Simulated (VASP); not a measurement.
# Y (I4/mmm) in VASP: notebook

The runs below take Y through single point, with PBEsol.

Program: VASP 6.6.1. These are calculated values, not measurements. Logs are shortened: lines on timing, memory, paths and dates and some standing lists are left out, and cuts for length are marked.

## (1) The cell of the first run

It takes space group I4/mmm (No. 139, tetragonal). Conventional cell: a = 3.426 Å, b = 3.426 Å, c = 4.721 Å, α = 90.00°, β = 90.00°, γ = 90.00°. Y (site symmetry 4/mmm) has 12 Y at 3.38 to 3.43 Å within 4.4 Å.

## (2) Single point, PBEsol (strain -0.025 along x and y, -0.050 along z)

Contents of INCAR:

```
  PREC = Accurate
  ENCUT = 520
  EDIFF = 1E-6
  ISMEAR = 0
  SIGMA = 0.15
  LREAL = False
  LASPH = True
  NELM = 80
  ALGO = Normal
  ISIF = 2
  LWAVE = False
  LCHARG = False
  GGA = PS
  NBANDS = 12
```

Contents of KPOINTS:

```
regular mesh
0
Gamma
  16 16 16
```

Contents of POSCAR:

```
Y
1.0
    0.0000000000      2.4228750000      2.3607500000
    2.4228750000      0.0000000000      2.3607500000
    2.4228750000      2.4228750000      0.0000000000
Y
1
Direct
    0.0000000000      0.0000000000      0.0000000000
```

Potentials or basis: VASP PAW PBE potentials, release 64 (Y_sv).

Started as:

```
cat potpaw_PBE.64/Y_sv/POTCAR > POTCAR
mpirun -np 1 vasp_std > vasp.out
```

OUTCAR:

```text
PREC = Accurate
   ENCUT = 520
   EDIFF = 1E-6
   ISMEAR = 0
   LREAL = False
   LASPH = True
   NELM = 80
   ISIF = 2
   GGA = PS

 ion  position               nearest neighbor table
   1  0.000  0.000  0.000-

  LATTYP: Found a body centered tetragonal cell.
 ALAT       =     3.4264626849
 C/A-ratio  =     1.3779516762

  Lattice vectors:

 A1 = (   0.0000000000,  -2.4228750000,  -2.3607500000)
 A2 = (   0.0000000000,   2.4228750000,  -2.3607500000)
 A3 = (   2.4228750000,   0.0000000000,   2.3607500000)

Analysis of symmetry for initial positions (statically):
=====================================================================
 Subroutine PRICEL returns:
 Original cell was already a primitive cell.

 Routine SETGRP: Setting up the symmetry group for a
 body centered tetragonal supercell.

 Subroutine GETGRP returns: Found 16 space group operations
 (whereof 16 operations were pure point group operations)
 out of a pool of 16 trial point group operations.

The static configuration has the point symmetry D_4h.

Analysis of symmetry for dynamics (positions and initial velocities):
=====================================================================
 Subroutine PRICEL returns:
 Original cell was already a primitive cell.

 Routine SETGRP: Setting up the symmetry group for a
 body centered tetragonal supercell.

 Subroutine GETGRP returns: Found 16 space group operations
 (whereof 16 operations were pure point group operations)
 out of a pool of 16 trial point group operations.

The dynamic configuration has the point symmetry D_4h.

 Subroutine INISYM returns: Found 16 space group operations
 (whereof 16 operations are pure point group operations),
 and found     1 'primitive' translations

----------------------------------------------------------------------------------------

                                     Primitive cell

  volume of cell :      27.7167

  direct lattice vectors                    reciprocal lattice vectors
     0.000000000  2.422875000  2.360750000    -0.206366404  0.206366404  0.211797098
     2.422875000  0.000000000  2.360750000     0.206366404 -0.206366404  0.211797098
     2.422875000  2.422875000  0.000000000     0.206366404  0.206366404 -0.211797098

  length of vectors
     3.382818917  3.382818917  3.426462685     0.360599772  0.360599772  0.360599772

  position of ions in fractional coordinates (direct lattice)
     0.000000000  0.000000000  0.000000000

  ion indices of the primitive-cell ions
   primitive index   ion index
                 1           1

----------------------------------------------------------------------------------------

 KPOINTS: regular mesh

Automatic generation of k-mesh.
 Grid dimensions read from file:
 generate k-points for:   16   16   16

 Generating k-lattice:

  Cartesian coordinates                     Fractional coordinates (reciprocal lattice)
    -0.012897900  0.012897900  0.013237319     0.062500000  0.000000000  0.000000000
     0.012897900 -0.012897900  0.013237319     0.000000000  0.062500000  0.000000000
     0.012897900  0.012897900 -0.013237319     0.000000000  0.000000000  0.062500000

  Length of vectors
     0.022537486  0.022537486  0.022537486

  Shift w.r.t. Gamma in fractional coordinates (k-lattice)
     0.000000000  0.000000000  0.000000000

 Subroutine IBZKPT returns following result:
 ===========================================

 Found    349 irreducible k-points:

 Following reciprocal coordinates:
            Coordinates               Weight
  0.000000  0.000000  0.000000      1.000000
  0.062500  0.000000  0.000000      8.000000
  0.125000  0.000000  0.000000      8.000000
  0.187500  0.000000  0.000000      8.000000
  0.250000  0.000000  0.000000      8.000000
  0.312500  0.000000  0.000000      8.000000
[... 16 lines left out ...]
 -0.125000  0.062500  0.000000      8.000000
 -0.062500  0.062500  0.000000      4.000000
 [... further k-points ...]
   k-points           NKPTS =    349   k-points in BZ     NKDIM =    349   number of bands    NBANDS=     12
   number of dos      NEDOS =    301   number of ions     NIONS =      1
   total plane-waves  NPLWV =  21952
   dimension x,y,z NGX =    28 NGY =   28 NGZ =   28
   dimension x,y,z NGXF=    56 NGYF=   56 NGZF=   56
   ions per type =               1
   NGX,Y,Z   is equivalent  to a cutoff of  13.76, 13.76, 13.59 a.u.
   NGXF,Y,Z  is equivalent  to a cutoff of  27.52, 27.52, 27.17 a.u.
 SYSTEM =  unknown system
   PREC   = accura    normal or accurate (medium, high low for compatibility)
   ISTART =      0    job   : 0-new  1-cont  2-samecut
   ICHARG =      2    charge: 1-file 2-atom 10-const
   ISPIN  =      1    spin polarized calculation?
   LNONCOLLINEAR =      F non collinear calculations
   LSORBIT =      F    spin-orbit coupling
   LASPH  =      T    aspherical Exc in radial PAW
   ENCUT  =  520.0 eV  38.22 Ry    6.18 a.u.   6.29  6.29  6.37*2*pi/ulx,y,z
   NELM   =     80;   NELMIN=  2; NELMDL= -5     # of ELM steps
   EDIFF  = 0.1E-05   stopping-criterion for ELM
   LREAL  =      F    real-space projection
   EDIFFG = 0.1E-04   stopping-criterion for IOM
   NSW    =      0    number of steps for IOM
   IBRION =     -1    ionic relax: 0-MD 1-quasi-New 2-CG
   NFREE  =      0    steps in history (QN), initial steepest desc. (CG)
   ISIF   =      2    stress and relaxation
   ISYM   =      2    0-nonsym 1-usesym 2-fastsym
   POTIM  = 0.5000    time-step for ionic-motion
   TEBEG  =    0.0;   TEEND  =   0.0 temperature during run
   PSTRESS=    0.0 pullay stress
   NELECT =      11.0000    total number of electrons
   NUPDOWN=      -1.0000    fix difference up-down
   EMIN   =  10.00;   EMAX   =-10.00  energy-range for DOS
   EFERMI =   0.00;   METHOD = LEGACY
   ISMEAR =     0;   SIGMA  =   0.15  broadening in eV -4-tet -1-fermi 0-gaus
   EFERMI_NEDOS =   21; number of points for ismear=-14 and -15
   IALGO  =     38    algorithm
   IMIX   =      4    mixing-type and parameters
     AMIX     =   0.40;   BMIX     =  1.00
     AMIX_MAG =   1.60;   BMIX_MAG =  1.00
  volume/ion in A,a.u.               =      27.72       187.04
  Fermi-wavevector in a.u.,A,eV,Ry     =   1.203072  2.273477 19.692840  1.447383
  Thomas-Fermi vector in A             =   2.338836
   LORBIT       =      0    0 simple, 1 ext, 2 COOP (PROOUT), +10 PAW based schemes
   GGA     = PS    functional components
   LHFCALC =     F    Hartree Fock is set to
   AEXX    =    0.0000 exact exchange contribution
   IVDW    =     0    specifies the selected vdW correction
   LEPSILON=     F    determine dielectric tensor
   LRPA    =     F    only Hartree local field effects (RPA)
 non-spin polarized calculation
 Gauss-broadening in eV      SIGMA  =   0.15
  energy-cutoff  :      520.00
  volume of cell :       27.72
 maximum number of plane-waves:       759
 NGX is ok and might be reduce to    28

 number of electron      11.0000000 magnetization

 Free energy of the ion-electron system (eV)
  ---------------------------------------------------
  ext. energy  EPLUGINS =         0.00000000
  ---------------------------------------------------
  free energy    TOTEN  =        -6.76417095 eV

  energy without entropy =       -6.75013723  energy(sigma->0) =       -6.75715409

 E-fermi :   3.7816     XC(G=0): -10.2181

 val. band max:        3.7706777932   @ k =   0.4375   0.1875   0.0000
 cond. band min:       3.7874611544   @ k =   0.3750   0.0000   0.1875
 fundamental gap:      0.0167833613
 Fermi energy:         3.7816443733

 k-point     1 :       0.0000    0.0000    0.0000
  band No.  band energies     occupation
      1     -38.4379      2.00000
      2     -17.9932      2.00000
      3     -17.9932      2.00000
      4     -17.9896      2.00000
      5      -1.1878      2.00000
      6       5.6558      0.00000
      7       5.6558      0.00000
      8       5.8941      0.00000
      9       7.9864      0.00000
     10       8.3468      0.00000
     11      13.2407      0.00000
     12      16.7925      0.00000

 k-point     2 :       0.0625    0.0000    0.0000
  band No.  band energies     occupation
      1     -38.4330      2.00000
      2     -18.0318      2.00000
      3     -17.9985      2.00000
      4     -17.9949      2.00000
      5      -1.0694      2.00000
      6       5.5653      0.00000
      7       5.7109      0.00000
      8       5.9062      0.00000
      9       7.9233      0.00000
     10       8.2695      0.00000
     11      13.5168      0.00000
     12      16.4373      0.00000

 k-point     3 :       0.1250    0.0000    0.0000
  band No.  band energies     occupation
      1     -38.4190      2.00000
      2     -18.1436      2.00000
      3     -18.0138      2.00000
      4     -18.0065      2.00000
      5      -0.7294      2.00000
      6       5.2573      0.00000
      7       5.8435      0.00000
      8       6.0236      0.00000
      9       7.7985      0.00000
     10       8.0991      0.00000
     11      14.1930      0.00000
     12      15.6357      0.00000
[... 286 lines left out ...]
 k-point    23 :      -0.1250    0.0625    0.0000
  band No.  band energies     occupation
      1     -38.4092      2.00000
      2     -18.2027      2.00000
      3     -18.0439      2.00000
      4     -18.0135      2.00000
      5      -0.4856      2.00000
      6       5.0286      0.00000
      7       5.9634      0.00000
      8       6.1189      0.00000
      9       7.4474      0.00000
     10       8.2688      0.00000
     11      14.6344      0.00000
     12      15.5162      0.00000

 k-point    24 :      -0.0625    0.0625    0.0000
  band No.  band energies     occupation
      1     -38.4253      2.00000
      2     -18.0838      2.00000
      3     -18.0173      2.00000
      4     -18.0007      2.00000
      5      -0.8819      2.00000
      6       5.3442      0.00000
      7       5.7963      0.00000
      8       6.0339      0.00000
      9       7.6890      0.00000
     10       8.2873      0.00000
     11      13.9284      0.00000
     12      16.0297      0.00000

 [... further k-points ...]
[... 5 lines left out ...]
  --------------------------------------------------------------------------------------
  -------------------------------------------------------------------------------------
  Total        0.8321649      0.8321649      0.9758415      0.0000000      0.0000000      0.0000000
  in kB       48.1036409     48.1036409     56.4089277      0.0000000      0.0000000      0.0000000
  external PRESSURE =      50.8720698 kB  Pullay stress =       0.0000000 kB

 VOLUME and BASIS-vectors are now :
 -----------------------------------------------------------------------------
  energy-cutoff  :      520.00
  volume of cell :       27.72
      direct lattice vectors                 reciprocal lattice vectors
     0.000000000  2.422875000  2.360750000    -0.206366404  0.206366404  0.211797098
     2.422875000  0.000000000  2.360750000     0.206366404 -0.206366404  0.211797098
     2.422875000  2.422875000  0.000000000     0.206366404  0.206366404 -0.211797098

 POSITION                                       TOTAL-FORCE (eV/Angst)
 -----------------------------------------------------------------------------------
      0.00000      0.00000      0.00000         0.000000      0.000000      0.000000
 -----------------------------------------------------------------------------------
    total drift:                               -0.000000     -0.000000     -0.000000

  FREE ENERGIE OF THE ION-ELECTRON SYSTEM (eV)
  ---------------------------------------------------
  free  energy   TOTEN  =        -6.7641709506 eV

  energy  without entropy=       -6.7501372335  energy(sigma->0) =       -6.75715409
```

Run time: 4 min. Hardware: 1 thread of Intel Xeon 8259CL, shared host; peak memory 0.28 GiB.

Results:

```
Free energy            : -6.7642 eV
Pressure               : 5.1 GPa
Band gap on the k mesh : zero (an odd number of electrons rules out a gap without spin polarisation)
```

Stress tensor (GPa, compression positive):
```
4.81 0.00 0.00
0.00 4.81 0.00
0.00 0.00 5.64
```

Caveat: the cell differs from its parent crystal (strain -0.025 along x and y, -0.050 along z); the cell stands under pressure; the PAW data sets were made with another functional, which shifts forces and pressure a little.

## (3) Single point, PBEsol (strain -0.025 along x and y, +0.000 along z)

Contents of INCAR:

```
ALGO     = Normal         # electronic algorithm
EDIFF    = 1E-6           # SCF threshold, eV
ENCUT    = 520            # plane-wave cutoff, eV
GGA      = PS             # functional
ISIF     = 2              # what is computed and relaxed
ISMEAR   = 0              # smearing method
LASPH    = True           # aspherical terms in the spheres
LCHARG   = False          # write CHGCAR
LREAL    = False          # projectors in reciprocal space
LWAVE    = False          # write WAVECAR
NBANDS   = 12             # bands
NELM     = 60             # most SCF steps
PREC     = Accurate       # precision mode
SIGMA    = 0.15           # smearing width, eV
```

Contents of KPOINTS:

```
k-points
0
Gamma
  16 16 16
```

Contents of POSCAR:

```
Y
1.0
    0.0000000000      2.4228750000      2.4850000000
    2.4228750000      0.0000000000      2.4850000000
    2.4228750000      2.4228750000      0.0000000000
Y
1
Direct
    0.0000000000      0.0000000000      0.0000000000
```

Potentials or basis: VASP PAW PBE potentials, release 64 (Y_sv).

Started as:

```
cat potpaw_PBE.64/Y_sv/POTCAR > POTCAR
mpirun -np 1 vasp_std > vasp.out
```

It took 3.5 min on 1 thread of Intel Xeon 8259CL, shared host; peak memory 0.28 GiB.

Results (log left out):

| Item | Value |
| --- | --- |
| Free energy | -6.7978 eV |
| Pressure | 2.4 GPa |
| Band gap on the k mesh | zero (an odd number of electrons rules out a gap without spin polarisation) |

Stress tensor (GPa, compression positive):
```
2.63 0.00 0.00
0.00 2.63 0.00
0.00 0.00 1.79
```

Levels at points of the mesh, in eV from the Fermi level:
```csv
k point,band 1,band 2,band 3,band 4,band 5,band 6,band 7,band 8,band 9,band 10
"(0.00, 0.00, 0.00)",-42.33,-21.95,-21.95,-21.95,-4.92,1.74,1.97,1.97,4.01,4.36
"(0.50, 0.00, 0.00)",-42.23,-22.77,-22.07,-22.04,-2.13,0.99,1.56,1.83,5.81,5.95
"(0.50, 0.50, 0.00)",-42.20,-22.71,-22.21,-22.21,-2.03,-1.05,2.39,5.91,6.37,6.37
"(0.50, 0.00, 0.50)",-42.19,-22.71,-22.27,-22.23,-2.01,-1.11,2.73,5.87,6.24,6.50
```

Caveat: the cell differs from its parent crystal (strain -0.025 along x and y, +0.000 along z); the PAW data sets were made with another functional, which shifts forces and pressure a little.

## (4) Single point, PBEsol (strain +0.000 along x and y, -0.025 along z)

Contents of INCAR:

```
SYSTEM = Y
PREC = Accurate
ENCUT = 520
EDIFF = 1E-6
ISMEAR = 0
SIGMA = 0.15
LREAL = .False.
LASPH = .True.
NELM = 100
ALGO = Normal
ISIF = 2
LWAVE = .False.
LCHARG = .False.
GGA = PS
NBANDS = 12
```

Contents of KPOINTS:

```
regular mesh
0
Gamma
  16 16 16
  0 0 0
```

Contents of POSCAR:

```
Y
1.0
    0.0000000000      2.4850000000      2.4228750000
    2.4850000000      0.0000000000      2.4228750000
    2.4850000000      2.4850000000      0.0000000000
Y
1
Direct
    0.0000000000      0.0000000000      0.0000000000
```

Started as:

```
cat potpaw_PBE.64/Y_sv/POTCAR > POTCAR
mpirun -np 1 vasp_std > vasp.out
```

Run time: 3.4 min. Hardware: 1 thread of Intel Xeon 8259CL, shared host; peak memory 0.29 GiB.

Results (log left out):

```
Free energy            : -6.8061 eV
Pressure               : 1.2 GPa
Band gap on the k mesh : zero (an odd number of electrons rules out a gap without spin polarisation)
```

Stress tensor (GPa, compression positive):
```
0.90 0.00 0.00
0.00 0.90 0.00
0.00 0.00 1.66
```

Levels at points of the mesh, in eV from the Fermi level:
| k point | band 3 | band 4 | band 5 | band 6 | band 7 | band 8 |
| --- | --- | --- | --- | --- | --- | --- |
| (0.00, 0.00, 0.00) | -22.03 | -22.03 | -4.89 | 1.80 | 1.80 | 2.01 |
| (0.50, 0.00, 0.00) | -22.14 | -22.12 | -2.10 | 0.90 | 1.54 | 1.81 |
| (0.50, 0.50, 0.00) | -22.32 | -22.32 | -1.93 | -1.08 | 2.70 | 5.73 |
| (0.50, 0.00, 0.50) | -22.31 | -22.27 | -1.96 | -1.01 | 2.37 | 5.74 |

Caveat: the cell differs from its parent crystal (strain +0.000 along x and y, -0.025 along z); the PAW data sets were made with another functional, which shifts forces and pressure a little.

## (5) The runs side by side

```tsv
cell	gap on the mesh (eV)	pressure (GPa)
a = 3.383, b = 3.383, c = 3.426 Å, angles 59.6, 59.6, 60.9°, 1 atom	none	5.1
a = 3.471, b = 3.471, c = 3.426 Å, angles 60.4, 60.4, 59.2°, 1 atom	none	2.4
a = 3.471, b = 3.471, c = 3.514 Å, angles 59.6, 59.6, 60.8°, 1 atom	none	1.2
```

Alike in all rows: task single point; level PBEsol; potentials or basis VASP PAW PBE potentials, release 64 (Y_sv); no spin polarisation; k mesh 16 × 16 × 16; cutoff (eV) 520; smearing gaussian 0.15 eV.

Caveats: the PAW data sets were made with another functional, which shifts forces and pressure a little; the cell stands under pressure (at least some runs).

Absolute energies hang on the potentials; compare differences alone.
